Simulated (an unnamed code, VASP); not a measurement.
## NaBe3 in VASP and in the unnamed code

```
Na Be
1.0
     3.71496    0.00000    0.00000
     0.00000    6.30742    0.00000
     0.00000    0.00000    5.25152
Na Be
2 6
Cartesian
  0.0000 0.0000 2.8498
  1.8575 3.1537 2.4017
  0.0000 1.0759 0.1592
  0.0000 5.2315 0.1592
  1.8575 4.2296 5.0923
  1.8575 2.0778 5.0923
  1.8575 0.0000 0.2324
  0.0000 3.1537 5.0191
```

Alike in both runs: functional PBE; k mesh 4 × 4 × 4; occupations gaussian, width 0.1 eV; no spin polarisation.

The unnamed code relaxed the structure, and its values are those at the end. VASP's run is a single point on that final structure, the one shown.

```csv
,VASP,unnamed code
version,VASP 6.6.1,unnamed code
potentials or method,"VASP PAW PBE potentials, release 64 (Na_pv, Be)","scalar-relativistic, plane waves, PAW"
plane-wave cutoff (eV),520,420
valence electrons in the cell,26,30
```

```csv
,VASP,unnamed code,unnamed code less VASP
gap on the k mesh at the Fermi level (eV),none,none,-
pressure (GPa),0.1,0.0,-0.07
rms of the force components (eV/Å),0.009,0.009,-0.0009
```

A gap of «none» marks a metal or a gap that the smearing closes. VASP's potentials hold 26 valence electrons a cell and the unnamed code's 30, so a difference there can come from the potentials and not from the codes.

The k mesh is coarse, so the values compare programs but aren't converged.

Time and hardware:

- unnamed code: 103 s of wall time on 1 thread of an Arm Neoverse N1, started by `dft run input.yaml --threads 1 --pin off --max-ram 2560MiB --backend cpu --events-out ev --progress --plain --runs-dir out`.

Each time is that of a single run on a host shared with other jobs, which can slow it. The unnamed code's time covers its whole relaxation, of 16 steps. The unnamed code was a development build. These times show the scale of the cost.
